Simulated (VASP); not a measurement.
Input of a VASP 6.6.1 run:

The input INCAR:

```
SYSTEM = Hf7GeO15
PREC     = Accurate       ! precision mode
ENCUT    = 520            ! plane-wave cutoff, eV
EDIFF    = 1E-6           ! SCF threshold, eV
ISMEAR   = -1             ! smearing method
SIGMA    = 0.01           ! smearing width, eV
LREAL    = .False.        ! projectors in reciprocal space
LASPH    = .True.         ! aspherical terms in the spheres
NELM     = 120            ! most SCF steps
ALGO     = Normal         ! electronic algorithm
ISIF     = 2              ! what is computed and relaxed
LWAVE    = .False.        ! write WAVECAR
LCHARG   = .True.         ! write CHGCAR
GGA      = PE             ! functional
LELF     = .True.         ! ELF
LVHAR    = .True.       
NBANDS   = 104            ! bands
GGA_COMPAT= .False.
```

File KPOINTS:

```
Automatic mesh
0
Gamma
  1 1 1
  0.25 0.25 0.25
```

The input POSCAR:

```
Hf7GeO15
1.0
   -3.6047748000      3.6047748000      5.2647067900
    3.6047748000     -3.6047748000      5.2647067900
    3.6047748000      3.6047748000     -5.2647067900
Hf Ge O
7 1 15
Direct
    0.0486847595      0.0030899624      0.5277275801
   -0.0034625967      0.4931560275     -0.0311779538
    0.5350134482     -0.0036437959     -0.0036108643
   -0.0193450601      0.0089191263     -0.0236092767
    0.0008765442      0.5394809801      0.5295468533
    0.5120417645      0.0353424548      0.5193782083
    0.5079768736      0.5190398392     -0.0230307938
    0.3871829006      0.4619544330      0.4070587980
    0.1434998684      0.3979011592      0.7673997074
    0.2000445525      0.7963778194      0.3212375187
    0.6336802012      0.9165828387      0.7489655302
    0.3960373517      0.1670965131      0.7820180744
    0.6888867056      0.3187123492      0.2923904015
    0.8854558328      0.0076488228      0.2066561721
    0.9251171428      0.6743761604      0.8044552686
    0.0367967596      0.3745549946      0.2067711655
    0.1781580872      0.9080248865      0.7974665754
    0.6669859568      0.3952364290      0.7993032105
    0.5100237706      0.8536642574      0.1844763149
    0.3155469703      0.1650589689      0.3133552212
    0.3785959319      0.6022690837      0.7056785476
    0.8814477369      0.1163198116      0.7098177590
    0.8312097780      0.6781093480      0.3194088147
```

Potentials or basis: VASP PAW PBE potentials, release 64 (Hf_pv, Ge_d, O).

The run is started by

```console
$ cat potpaw_PBE.64/Hf_pv/POTCAR potpaw_PBE.64/Ge_d/POTCAR potpaw_PBE.64/O/POTCAR > POTCAR
$ mpirun -np 1 vasp_std > vasp.out
```

(1) Predict the pressure.

(2) Predict the largest force.

Results:

(1) 0.2 GPa.

(2) 0.137 eV/Å.

Caveat: the k points lie up to 1.06 Å⁻¹ apart, too coarse for converged energies, forces and pressures.

The PBE single point behind this (23 atoms in its input) took 66 s (wall time) on one MPI rank of Intel Xeon (Emerald Rapids). The host was shared with other jobs, which can slow a run.
